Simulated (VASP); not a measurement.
## AcTe: single point with PBEsol

The system is AcTe.

```xyz
2
Lattice="0.0000 3.2559 3.2559 3.2559 0.0000 3.2559 3.2559 3.2559 0.0000" Properties=species:S:1:pos:R:3 pbc="T T T"
Ac    3.2559    3.2559    3.2559
Te    0.0000    0.0000    0.0000
```

```
Program                : VASP 6.6.1
Task                   : single point
Functional             : PBEsol
Potentials or basis    : VASP PAW PBE potentials, release 64 (Ac, Te)
Cutoff                 : 500 eV
k mesh                 : 8 × 8 × 8
Occupations            : gaussian, width 0.05 eV
Spin                   : no spin polarisation
Dipole correction      : no
Further INCAR settings : ALGO = Normal; EDIFF = 1e-06; NBANDS = 16
```

```json
{"Pressure": "2.7 GPa", "Band gap on the k mesh": "zero (an odd number of electrons rules out a gap without spin polarisation)"}
```

Levels at points of the mesh, in eV from the Fermi level:
| k point | band 6 | band 7 | band 8 | band 9 | band 10 | band 11 |
| --- | --- | --- | --- | --- | --- | --- |
| (0.00, 0.00, 0.00) | -2.54 | -2.54 | -2.54 | 0.03 | 0.03 | 0.03 |
| (0.50, 0.00, 0.00) | -5.62 | -4.09 | -4.09 | 1.39 | 2.62 | 2.74 |
| (0.50, 0.50, 0.00) | -3.39 | -2.75 | -2.75 | -1.76 | 2.13 | 2.21 |

It took 21 s on 1 thread of Intel(R) Xeon(R) 6975P-C (Granite Rapids), on a shared host, peak memory 0.23 GiB.

Caveat: the PAW data sets were made with another functional, which shifts forces and pressure a little; spin-orbit coupling is left out, which moves the levels of the heavy elements; an odd number of electrons without spin polarisation forces a metal; a magnetic or distorted state may lie lower.
